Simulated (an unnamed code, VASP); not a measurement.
**B: VASP beside the unnamed code**

The input INCAR:

```
SYSTEM = B
  PREC = Accurate
  ENCUT = 520
  EDIFF = 1E-7
  ISMEAR = 0
  SIGMA = 0.1
  LREAL = .False.
  LASPH = .True.
  NELM = 100
  ALGO = Normal
  ISIF = 2
  LWAVE = .False.
  LCHARG = .True.
  GGA = PE
  LELF = .True.
  LVHAR = .True.
  NBANDS = 30
```

File KPOINTS:

```
regular mesh
0
Gamma
  10 6 1
  0 0 0
```

POSCAR

```
B
1.0
    1.6337298289      0.0000000000      0.0000000000
   -0.0007785624      2.8591608714      0.0000000000
   -0.4389510147     -0.2902560962     23.8001274036
B
12
Direct
    0.5857623634      0.7843495887      0.9413717564
    0.0779977994      0.2793450809      0.9051015548
    0.4128893695      0.6390447379      0.2800541214
    0.9038390267      0.1365535005      0.2446428199
    0.5232382467      0.7120739647      0.5624390740
    0.0307933897      0.2146422194      0.5987963826
    0.8789232635      0.6143893686      0.3818208120
    0.3864098707      0.1163457051      0.4177076244
    0.0421803738      0.0700242091      0.7644598799
    0.5340139085      0.5655981053      0.7291780954
    0.0670652839      0.6857673382      0.1048526228
    0.5568871042      0.1818661818      0.0695752562
```

Input for the unnamed code:

```yaml
crystal:
  lattice:
    - [1.6337298289, 0.0, 0.0]
    - [-0.0007785624, 2.8591608714, 0.0]
    - [-0.4389510147, -0.2902560962, 23.8001274036]
  atoms:
    - { symbol: B, position: [0.5857623634, 0.7843495887, 0.9413717564] }
    - { symbol: B, position: [0.0779977994, 0.2793450809, 0.9051015548] }
    - { symbol: B, position: [0.4128893695, 0.6390447379, 0.2800541214] }
    - { symbol: B, position: [0.9038390267, 0.1365535005, 0.2446428199] }
    - { symbol: B, position: [0.5232382467, 0.7120739647, 0.562439074] }
    - { symbol: B, position: [0.0307933897, 0.2146422194, 0.5987963826] }
    - { symbol: B, position: [0.8789232635, 0.6143893686, 0.381820812] }
    - { symbol: B, position: [0.3864098707, 0.1163457051, 0.4177076244] }
    - { symbol: B, position: [0.0421803738, 0.0700242091, 0.7644598799] }
    - { symbol: B, position: [0.5340139085, 0.5655981053, 0.7291780954] }
    - { symbol: B, position: [0.0670652839, 0.6857673382, 0.1048526228] }
    - { symbol: B, position: [0.5568871042, 0.1818661818, 0.0695752562] }
basis:
  ecutwfc: 420
kpoints:
  mp_grid: { grid: [10, 6, 1] }
hamiltonian:
  xc: pbe
scf:
  occupations: { method: gaussian, width: 0.1 }
  lower_state_search: "off"
output:
  forces: true
  stress: true
  eigenvalues: true
```

Change from the starting cell: the structure that the rattled cell fell into.

Alike in both runs: task single point; functional PBE; k mesh 10 × 6 × 1; occupations gaussian, width 0.1 eV; no spin polarisation.

|  | VASP | unnamed code |
| --- | --- | --- |
| version | VASP 6.6.1 | unnamed code |
| potentials or method | VASP PAW PBE potentials, release 64 (B) | scalar-relativistic, plane waves, PAW |
| plane-wave cutoff (eV) | 520 | 420 |
| valence electrons in the cell | 36 | 36 |

```tsv
	VASP	unnamed code	unnamed code less VASP
gap on the k mesh at the Fermi level (eV)	none	none	-
pressure (GPa)	-0.8	-0.8	+0.02
traceless stress, the component that is largest in VASP (GPa)	-3.99	-4.03	-0.041
rms of the force components (eV/Å)	0.098	0.098	-0.0006
```

Atom by atom the forces differ by 0.001 eV/Å (rms over components). A gap of «none» marks a metal or a gap that the smearing closes.

The k mesh is coarse, so the values compare programs but aren't converged.

How long it took:

- unnamed code: 9 s of wall time on 1 thread of an Arm Neoverse V2, started by `dft run input.yaml --threads 1 --pin off --max-ram 2560MiB --backend cpu --events-out ev --progress --plain --runs-dir out`.

Each run was timed once on a shared host, so it is rough. A time includes anything else that the run computed. The unnamed code was a development build.
